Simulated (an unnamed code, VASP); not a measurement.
## RbCl in VASP and in the unnamed code

File INCAR:

```
ALGO = Normal ; EDIFF = 1E-6
ENCUT = 500 ; GGA = PE
GGA_COMPAT = False ; ISIF = 2
ISMEAR = -1 ; LASPH = True
LCHARG = False ; LREAL = False
LWAVE = False ; NBANDS = 15
NELM = 120 ; PREC = Accurate
SIGMA = 0.05
```

Contents of KPOINTS:

```
k-points
0
Gamma
  7 7 7
```

Contents of POSCAR:

```
RbCl
1.0
    0.0000000000      3.2520261836      3.2520261836
    3.2520261836      0.0000000000      3.2520261836
    3.2520261836      3.2520261836      0.0000000000
Rb Cl
1 1
Direct
    0.0000000000      0.0000000000      0.0000000000
    0.5000000000      0.5000000000      0.5000000000
```

The input input.yaml:

```yaml
crystal:
  lattice:
    - [0.0, 3.2520261836, 3.2520261836]
    - [3.2520261836, 0.0, 3.2520261836]
    - [3.2520261836, 3.2520261836, 0.0]
  atoms:
    - { symbol: Rb, position: [0.0, 0.0, 0.0] }
    - { symbol: Cl, position: [0.5, 0.5, 0.5] }
kpoints:
  mp_grid: { grid: [7, 7, 7] }
scf:
  occupations: { method: fermi_dirac, width: 0.05 }
hamiltonian:
  xc: pbe
  pseudopotentials: { kind: all_electron, lapw: { basis_error: 0.0005 } }
output:
  forces: true
  stress: true
  eigenvalues: true
```

Change from the starting cell: volume scaled by 0.98.

Alike in both runs: task single point; functional PBE; k mesh 7 × 7 × 7; occupations fermi-dirac, width 0.05 eV; no spin polarisation.

|  | VASP | unnamed code |
| --- | --- | --- |
| version | VASP 6.6.1 | unnamed code |
| potentials or method | VASP PAW PBE potentials, release 64 (Rb_sv, Cl), cutoff 500 eV | all-electron LAPW, scalar-relativistic |

The unnamed code gave:

* gap on the k mesh at the Fermi level (eV): 5.12
* least direct gap on the mesh (eV): 5.12
* pressure (GPa): 1.6

Task: What did VASP give for the same quantities?

Result: gap on the k mesh at the Fermi level (eV): 5.11; least direct gap on the mesh (eV): 5.11; pressure (GPa): 1.6.

The unnamed code ran all-electron here, and VASP with PAW potentials.

How long it took:

|  | VASP | unnamed code |
| --- | --- | --- |
| wall time | not given | 3.3 s |
| run on | 1 core | 1 thread |
| processor | AMD EPYC 7R13 | Arm Neoverse V2 |
| launch command | `mpirun -np 1 vasp_std > vasp.out` | `dft run input.yaml --threads 1 --pin off --max-ram 2560MiB --backend cpu --events-out ev --progress --plain --runs-dir out` |

Each time is that of a single run on a shared host, so it is rough. A run may also have computed things that aren't shown. The unnamed code was a development build.
